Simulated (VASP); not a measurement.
# CdGeAs2 (P1) in VASP: a series of runs

Aim: see how the results for CdGeAs2 move with the level of theory and the settings. Levels: PBE, PBEsol. Tasks: single point.

All numbers are computed with VASP 6.6.1; they aren't measurements. Logs are shortened: lines on timing, memory, paths and dates and some standing lists are left out, and cuts for length are marked.

## (1) The cell of the first run

The typed cell holds 4 atoms: a = 7.265 Å, b = 7.265 Å, c = 7.265 Å, α = 33.49°, β = 33.49°, γ = 33.49°.

## (2) Single point, PBE

Input file INCAR:

```
SYSTEM = CdGeAs2
ALGO = Normal
EDIFF = 1E-6
ENCUT = 410
GGA = PE
GGA_COMPAT = .False.
ISIF = 2
ISMEAR = -1
LASPH = .True.
LCHARG = .False.
LREAL = .False.
LWAVE = .False.
NBANDS = 26
NELM = 120
PREC = Accurate
SIGMA = 0.069
```

Input file KPOINTS:

```
k-points
0
Gamma
  4 4 4
  0 0 0
```

Input file POSCAR:

```
CdGeAs2
1.0
    2.0931546039      1.2084833740      6.8506798511
   -2.0931546039      1.2084833740      6.8506798511
    0.0000000000     -2.4169667480      6.8506798511
Cd Ge As
1 1 2
Direct
    1.0264410099      0.0043812939     -0.0147008164
    0.4971585988      0.4898887106      0.4891752291
    0.3848890280      0.3522956400      0.3969497783
    0.8655555336      0.8667178939      0.8823727667
```

Potentials or basis: VASP PAW PBE potentials, release 64 (Cd, Ge_d, As).

On the command line:

```bash
$ cat potpaw_PBE.64/Cd/POTCAR potpaw_PBE.64/Ge_d/POTCAR potpaw_PBE.64/As/POTCAR > POTCAR
$ mpirun -np 1 vasp_std > vasp.out
```

OUTCAR:

```text
SYSTEM = CdGeAs2
   EDIFF = 1E-6
   ENCUT = 410
   GGA = PE
   ISIF = 2
   ISMEAR = -1
   LASPH = .True.
   LREAL = .False.
   NELM = 120
   PREC = Accurate

 ion  position               nearest neighbor table
   1  0.026  0.004  0.985-   3 2.42   3 2.60   3 2.64   4 2.75
   2  0.497  0.490  0.489-   3 2.35   4 2.55   4 2.61   4 2.63
   3  0.385  0.352  0.397-   2 2.35   1 2.42   1 2.60   1 2.64
   4  0.866  0.867  0.882-   2 2.55   2 2.61   2 2.63   1 2.75

  LATTYP: Found a trigonal (rhomboedric) cell.
 ALAT       =     7.2645400875
 COS(alpha) =     0.8339586098

  Lattice vectors:

 A1 = (   2.0931546039,   1.2084833740,   6.8506798511)
 A2 = (  -2.0931546039,   1.2084833740,   6.8506798511)
 A3 = (   0.0000000000,  -2.4169667480,   6.8506798511)

Analysis of symmetry for initial positions (statically):
=====================================================================
 Subroutine PRICEL returns:
 Original cell was already a primitive cell.

 Routine SETGRP: Setting up the symmetry group for a
 trigonal (rhombohedral) supercell.

 Subroutine GETGRP returns: Found  1 space group operations
 (whereof  1 operations were pure point group operations)
 out of a pool of 12 trial point group operations.

The static configuration has the point symmetry C_1 .

Analysis of symmetry for dynamics (positions and initial velocities):
=====================================================================
 Subroutine PRICEL returns:
 Original cell was already a primitive cell.

 Routine SETGRP: Setting up the symmetry group for a
 trigonal (rhombohedral) supercell.

 Subroutine GETGRP returns: Found  1 space group operations
 (whereof  1 operations were pure point group operations)
 out of a pool of 12 trial point group operations.

The dynamic configuration has the point symmetry C_1 .

 Subroutine INISYM returns: Found  1 space group operations
 (whereof  1 operations are pure point group operations),
 and found     1 'primitive' translations

----------------------------------------------------------------------------------------

                                     Primitive cell

  volume of cell :     103.9745

  direct lattice vectors                    reciprocal lattice vectors
     2.093154604  1.208483374  6.850679851     0.238873898  0.137913909  0.048656971
    -2.093154604  1.208483374  6.850679851    -0.238873898  0.137913909  0.048656971
     0.000000000 -2.416966748  6.850679851     0.000000000 -0.275827819  0.048656971

  length of vectors
     7.264540088  7.264540088  7.264540088     0.280086570  0.280086570  0.280086570

  position of ions in fractional coordinates (direct lattice)
     0.026441010  0.004381294  0.985299184
     0.497158599  0.489888711  0.489175229
     0.384889028  0.352295640  0.396949778
     0.865555534  0.866717894  0.882372767

  ion indices of the primitive-cell ions
   primitive index   ion index
                 1           1
                 2           2
                 3           3
                 4           4

----------------------------------------------------------------------------------------

 KPOINTS: k-points

Automatic generation of k-mesh.
 Grid dimensions read from file:
 generate k-points for:    4    4    4

 Generating k-lattice:

  Cartesian coordinates                     Fractional coordinates (reciprocal lattice)
     0.059718475  0.034478477  0.012164243     0.250000000 -0.000000000  0.000000000
    -0.059718475  0.034478477  0.012164243    -0.000000000  0.250000000  0.000000000
     0.000000000 -0.068956955  0.012164243     0.000000000  0.000000000  0.250000000

  Length of vectors
     0.070021642  0.070021642  0.070021642

  Shift w.r.t. Gamma in fractional coordinates (k-lattice)
     0.000000000  0.000000000  0.000000000

 Subroutine IBZKPT returns following result:
 ===========================================

 Found     36 irreducible k-points:

 Following reciprocal coordinates:
            Coordinates               Weight
  0.000000  0.000000  0.000000      1.000000
  0.250000  0.000000 -0.000000      2.000000
  0.000000  0.250000 -0.000000      2.000000
 -0.000000 -0.000000  0.250000      2.000000
  0.500000  0.000000 -0.000000      1.000000
  0.000000  0.500000 -0.000000      1.000000
[... 16 lines left out ...]
  0.250000  0.250000  0.250000      2.000000
  0.500000  0.250000  0.250000      2.000000
 [... further k-points ...]
   k-points           NKPTS =     36   k-points in BZ     NKDIM =     36   number of bands    NBANDS=     26
   number of dos      NEDOS =    301   number of ions     NIONS =      4
   total plane-waves  NPLWV = 110592
   dimension x,y,z NGX =    48 NGY =   48 NGZ =   48
   dimension x,y,z NGXF=    96 NGYF=   96 NGZF=   96
   ions per type =               1   1   2
   NGX,Y,Z   is equivalent  to a cutoff of  10.98, 10.98, 10.98 a.u.
   NGXF,Y,Z  is equivalent  to a cutoff of  21.97, 21.97, 21.97 a.u.
 SYSTEM =  CdGeAs2
   PREC   = accura    normal or accurate (medium, high low for compatibility)
   ISTART =      0    job   : 0-new  1-cont  2-samecut
   ICHARG =      2    charge: 1-file 2-atom 10-const
   ISPIN  =      1    spin polarized calculation?
   LNONCOLLINEAR =      F non collinear calculations
   LSORBIT =      F    spin-orbit coupling
   LASPH  =      T    aspherical Exc in radial PAW
   ENCUT  =  410.0 eV  30.13 Ry    5.49 a.u.  11.99 11.99 11.99*2*pi/ulx,y,z
   NELM   =    120;   NELMIN=  2; NELMDL= -5     # of ELM steps
   EDIFF  = 0.1E-05   stopping-criterion for ELM
   LREAL  =      F    real-space projection
   EDIFFG = 0.1E-04   stopping-criterion for IOM
   NSW    =      0    number of steps for IOM
   IBRION =     -1    ionic relax: 0-MD 1-quasi-New 2-CG
   NFREE  =      0    steps in history (QN), initial steepest desc. (CG)
   ISIF   =      2    stress and relaxation
   ISYM   =      2    0-nonsym 1-usesym 2-fastsym
   POTIM  = 0.5000    time-step for ionic-motion
   TEBEG  =    0.0;   TEEND  =   0.0 temperature during run
   PSTRESS=    0.0 pullay stress
   NELECT =      36.0000    total number of electrons
   NUPDOWN=      -1.0000    fix difference up-down
   EMIN   =  10.00;   EMAX   =-10.00  energy-range for DOS
   EFERMI =   0.00;   METHOD = LEGACY
   ISMEAR =    -1;   SIGMA  =   0.07  broadening in eV -4-tet -1-fermi 0-gaus
   EFERMI_NEDOS =   21; number of points for ismear=-14 and -15
   IALGO  =     38    algorithm
   IMIX   =      4    mixing-type and parameters
     AMIX     =   0.40;   BMIX     =  1.00
     AMIX_MAG =   1.60;   BMIX_MAG =  1.00
  volume/ion in A,a.u.               =      25.99       175.41
  Fermi-wavevector in a.u.,A,eV,Ry     =   1.149565  2.172362 17.980081  1.321499
  Thomas-Fermi vector in A             =   2.286233
   LORBIT       =      0    0 simple, 1 ext, 2 COOP (PROOUT), +10 PAW based schemes
   GGA     = PE    functional components
   LHFCALC =     F    Hartree Fock is set to
   AEXX    =    0.0000 exact exchange contribution
   IVDW    =     0    specifies the selected vdW correction
   LEPSILON=     F    determine dielectric tensor
   LRPA    =     F    only Hartree local field effects (RPA)
 non-spin polarized calculation
  energy-cutoff  :      410.00
  volume of cell :      103.97
 maximum number of plane-waves:      1975
   NGX = 23   NGY = 23   NGZ = 23

 number of electron      36.0000004 magnetization

 Free energy of the ion-electron system (eV)
  ---------------------------------------------------
  ext. energy  EPLUGINS =         0.00000000
  ---------------------------------------------------
  free energy    TOTEN  =       -14.39069833 eV

  energy without entropy =      -14.37190116  energy(sigma->0) =      -14.38129975

 E-fermi :   2.8946     XC(G=0):  -9.1784

 val. band max:        2.8921989173   @ k =   0.5000   0.5000  -0.0000
 cond. band min:       2.9303113430   @ k =  -0.0000   0.2500   0.2500
 fundamental gap:      0.0381124257
 Fermi energy:         2.8945988731

 k-point     1 :       0.0000    0.0000    0.0000
  band No.  band energies     occupation
      1     -22.1397      2.00000
      2     -22.1388      2.00000
      3     -22.1229      2.00000
      4     -22.1040      2.00000
      5     -22.1017      2.00000
      6      -9.8771      2.00000
[... 18 lines left out ...]
     25       8.7085      0.00000
     26       9.6610      0.00000

 k-point     2 :       0.2500    0.0000   -0.0000
  band No.  band energies     occupation
      1     -22.1400      2.00000
      2     -22.1377      2.00000
      3     -22.1217      2.00000
      4     -22.1046      2.00000
      5     -22.1022      2.00000
      6      -9.4117      2.00000
[... 18 lines left out ...]
     25       9.5665      0.00000
     26       9.9652      0.00000

 k-point     3 :       0.0000    0.2500   -0.0000
  band No.  band energies     occupation
      1     -22.1408      2.00000
      2     -22.1369      2.00000
      3     -22.1217      2.00000
      4     -22.1044      2.00000
      5     -22.1024      2.00000
      6      -9.4040      2.00000
[... 18 lines left out ...]
     25       9.6544      0.00000
     26       9.9840      0.00000

 k-point     4 :      -0.0000   -0.0000    0.2500
  band No.  band energies     occupation
      1     -22.1401      2.00000
      2     -22.1375      2.00000
      3     -22.1217      2.00000
      4     -22.1050      2.00000
      5     -22.1019      2.00000
      6      -9.3940      2.00000
[... 18 lines left out ...]
     25       9.5777      0.00000
     26       9.7639      0.00000
[... 496 lines left out ...]
      1     -22.1409      2.00000
      2     -22.1359      2.00000
      3     -22.1204      2.00000
      4     -22.1054      2.00000
      5     -22.1026      2.00000
      6      -8.7490      2.00000
[... 18 lines left out ...]
     25      11.2653      0.00000
     26      11.6929      0.00000

 k-point    23 :       0.2500    0.2500    0.2500
  band No.  band energies     occupation
      1     -22.1397      2.00000
      2     -22.1388      2.00000
      3     -22.1231      2.00000
      4     -22.1040      2.00000
      5     -22.1017      2.00000
      6      -9.8178      2.00000
[... 18 lines left out ...]
     25       8.9381      0.00000
     26       9.6570      0.00000

 k-point    24 :       0.5000    0.2500    0.2500
  band No.  band energies     occupation
      1     -22.1401      2.00000
      2     -22.1377      2.00000
      3     -22.1218      2.00000
      4     -22.1047      2.00000
      5     -22.1022      2.00000
      6      -9.3338      2.00000
[... 18 lines left out ...]
     25       8.9790      0.00000
     26       9.9824      0.00000

 [... further k-points ...]

------------------------ aborting loop because EDIFF is reached ----------------------------------------

  FORCE on cell =-STRESS in cart. coord.  units (eV):
  Direction    XX          YY          ZZ          XY          YZ          ZX
  --------------------------------------------------------------------------------------
  -------------------------------------------------------------------------------------
  Total        0.0554628      3.5554917      1.7460628      0.1967573      1.0116236     -0.0365952
  in kB        0.8546450     54.7877340     26.9056523      3.0318983     15.5884386     -0.5639071
  external PRESSURE =      27.5160104 kB  Pullay stress =       0.0000000 kB

 VOLUME and BASIS-vectors are now :
 -----------------------------------------------------------------------------
  energy-cutoff  :      410.00
  volume of cell :      103.97
      direct lattice vectors                 reciprocal lattice vectors
     2.093154604  1.208483374  6.850679851     0.238873898  0.137913909  0.048656971
    -2.093154604  1.208483374  6.850679851    -0.238873898  0.137913909  0.048656971
     0.000000000 -2.416966748  6.850679851     0.000000000 -0.275827819  0.048656971

 POSITION                                       TOTAL-FORCE (eV/Angst)
 -----------------------------------------------------------------------------------
      0.04617     -2.34419      6.96112         0.119032     -1.334854     -0.440112
      0.01522      0.01051     10.11313        -0.063591     -0.272877      0.666521
      0.06822     -0.06854      7.76959        -0.138548      1.386967     -0.320580
     -0.00243     -0.03924     17.91210         0.083107      0.220764      0.094171
 -----------------------------------------------------------------------------------
    total drift:                               -0.000289     -0.000077     -0.001383

  FREE ENERGIE OF THE ION-ELECTRON SYSTEM (eV)
  ---------------------------------------------------
  free  energy   TOTEN  =       -14.3906983279 eV

  energy  without entropy=      -14.3719011624  energy(sigma->0) =      -14.38129975
```

Wall time 2.7 min (1 thread of Intel Xeon 8481C, shared host); peak memory 0.35 GiB.

Results:

```
Free energy            : -14.3907 eV
Pressure               : 2.8 GPa
Largest force          : 1.430 eV/Å
Band gap on the k mesh : zero (bands 18 and 19 overlap by 0.55 eV)
```

Forces in eV/Å, atoms in the order of the input:
```
Cd   0.119 -1.335 -0.440
Ge  -0.064 -0.273  0.667
As  -0.139  1.387 -0.321
As   0.083  0.221  0.094
```

Caveat: the k points lie up to 0.44 Å⁻¹ apart, too coarse for converged energies and pressures of a metal; the atoms stand as in a frame of molecular dynamics; forces of over 1 eV/Å act on the atoms, so gaps and moduli don't describe the material at rest.

## (3) Single point, PBEsol

Input file INCAR:

```
PREC = Accurate ; ENCUT = 410
EDIFF = 1E-6 ; ISMEAR = -1
SIGMA = 0.146 ; LREAL = F
LASPH = T ; NELM = 120
ALGO = Normal ; ISIF = 2
LWAVE = F ; LCHARG = F
GGA = PS ; NBANDS = 26
GGA_COMPAT = F
```

Input file KPOINTS:

```
Automatic mesh
0
Gamma
  4 4 4
```

Input file POSCAR:

```
CdGeAs2
1.0
    2.0931546039      1.2084833740      6.8506798511
   -2.0931546039      1.2084833740      6.8506798511
    0.0000000000     -2.4169667480      6.8506798511
Cd Ge As
1 1 2
Direct
    1.0001420691     -0.0050765593      0.0159452440
    0.4926425788      0.5126831433      0.4722995968
    0.3926325972      0.3711597448      0.3784910766
    0.8666990049      0.8765740519      0.8768496742
```

Potentials or basis: VASP PAW PBE potentials, release 64 (Cd, Ge_d, As).

On the command line:

```bash
$ cat potpaw_PBE.64/Cd/POTCAR potpaw_PBE.64/Ge_d/POTCAR potpaw_PBE.64/As/POTCAR > POTCAR
$ mpirun -np 1 vasp_std > vasp.out
```

Run time: 2.9 min. Hardware: 1 thread of Intel Xeon 8481C, shared host; peak memory 0.35 GiB.

The run converged. Its results:

```
Free energy            : -16.0501 eV
Pressure               : -0.2 GPa
Largest force          : 1.300 eV/Å
Band gap on the k mesh : zero (bands 18 and 19 overlap by 0.65 eV)
```

Forces in eV/Å, atoms in the order of the input:
```
Cd   0.257  0.323 -0.009
Ge   0.084 -0.414  1.229
As  -0.277 -0.324 -0.997
As  -0.065  0.415 -0.223
```

Stress tensor (GPa, compression positive):
```
-0.72  0.59 -0.41
 0.59 -1.36  0.08
-0.41  0.08  1.58
```

Levels at points of the mesh, in eV from the Fermi level:
```tsv
k point	band 15	band 16	band 17	band 18	band 19	band 20	band 21	band 22
(0.00, 0.00, 0.00)	-1.66	-1.56	-0.55	0.33	0.43	1.65	2.25	2.77
(0.50, 0.00, 0.00)	-3.75	-3.04	-2.81	-1.09	0.62	3.31	3.61	4.81
(0.00, 0.50, 0.00)	-3.67	-3.09	-2.90	-1.09	0.52	3.42	3.59	4.80
(0.00, 0.00, 0.50)	-3.66	-3.06	-2.76	-1.10	0.88	3.29	3.54	4.72
(0.50, 0.50, 0.00)	-3.00	-2.96	-1.25	-0.60	-0.04	1.28	2.39	3.63
(0.50, 0.00, 0.50)	-3.13	-2.85	-1.25	-0.64	-0.32	1.35	2.30	3.71
(0.00, 0.50, 0.50)	-3.11	-2.97	-1.21	-0.62	-0.22	1.22	2.38	3.72
(0.50, 0.50, 0.50)	-1.95	-1.46	-0.59	-0.07	0.12	2.56	2.74	3.17
```

Caveat: the k points lie up to 0.44 Å⁻¹ apart, too coarse for converged energies and pressures of a metal; the PAW data sets were made with another functional, which shifts forces and pressure a little.

The gap in the log of VASP goes by the Fermi energy; the results here count the filled bands.